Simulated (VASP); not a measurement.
Set up this calculation in VASP 6.6.1, as the native input.

```yaml
Task: relaxation of cell and atoms
Functional: r2SCAN
Potentials_or_basis: VASP PAW PBE potentials, release 64 (Li_sv)
Cutoff: 830 eV
k_mesh: 7 × 7 × 7
Occupations: gaussian, width 0.1 eV
Spin: no spin polarisation
Dipole_correction: no
Further_INCAR_settings: ALGO = Normal; EDIFF = 1e-07; IBRION = 2; EDIFFG = -0.02; NSW = 60; ISIF = 3
```

Crystal: Li.

```
Li
1.0
     0.00000    2.18717    2.18717
     2.18717    0.00000    2.18717
     2.18717    2.18717    0.00000
Li
1
Direct
  0.00000 0.00000 0.00000
```

This isn't the form of Li at room conditions, which is bcc.

The input as run:

POSCAR

```
Li
1.0
    0.0000000000      2.1871720200      2.1871720200
    2.1871720200      0.0000000000      2.1871720200
    2.1871720200      2.1871720200      0.0000000000
Li
1
Direct
    0.0000000000      0.0000000000      0.0000000000
```

INCAR.step1

```
PREC = Accurate
ENCUT = 830
ISMEAR = 0
SIGMA = 0.1
LREAL = F
LASPH = T
NELM = 120
GGA = PE
ALGO = Normal
EDIFF = 1E-5
LWAVE = T
LCHARG = F
GGA_COMPAT = F
IBRION = 2
ISIF = 3
EDIFFG = -0.005
NELMIN = 4
NSW = 100
```

INCAR.step2

```
PREC = Accurate
ENCUT = 830
EDIFF = 1E-7
ISMEAR = 0
SIGMA = 0.1
LREAL = F
LASPH = T
NELM = 120
ALGO = Normal
ISIF = 3
LWAVE = F
LCHARG = F
METAGGA = R2SCAN
LMIXTAU = T
IBRION = 2
NSW = 60
EDIFFG = -0.02
ISTART = 1
GGA_COMPAT = F
NELMIN = 4
```

KPOINTS

```
regular mesh
0
Gamma
  7 7 7
```

Potentials or basis: VASP PAW PBE potentials, release 64 (Li_sv).

Launch:

```console
$ cat potpaw_PBE.64/Li_sv/POTCAR > POTCAR
$ cp INCAR.step1 INCAR
$ mpirun -np 1 vasp_std > vasp.out
$ cp INCAR.step2 INCAR
$ mpirun -np 1 vasp_std > vasp.out
```

It gave:

```json
{
 "Relaxed volume": "20.23 Å³/atom",
 "Relaxed cell": "a = 3.058 Å, b = 3.058 Å, c = 3.058 Å, α = 60.00°, β = 60.00°, γ = 60.00°",
 "Space group after relaxing (to 0.1 Å)": "Fm-3m (No. 225)",
 "Ionic steps": "4",
 "Pressure after relaxing": "0.1 GPa",
 "Band gap on the k mesh": "zero (an odd number of electrons rules out a gap without spin polarisation)"
}
```

Caveat: the PAW data sets were made with another functional, which shifts forces and pressure a little.

Run time: 120 s on 1 thread of Intel Xeon 8481C (shared host), peak memory 0.16 GiB.
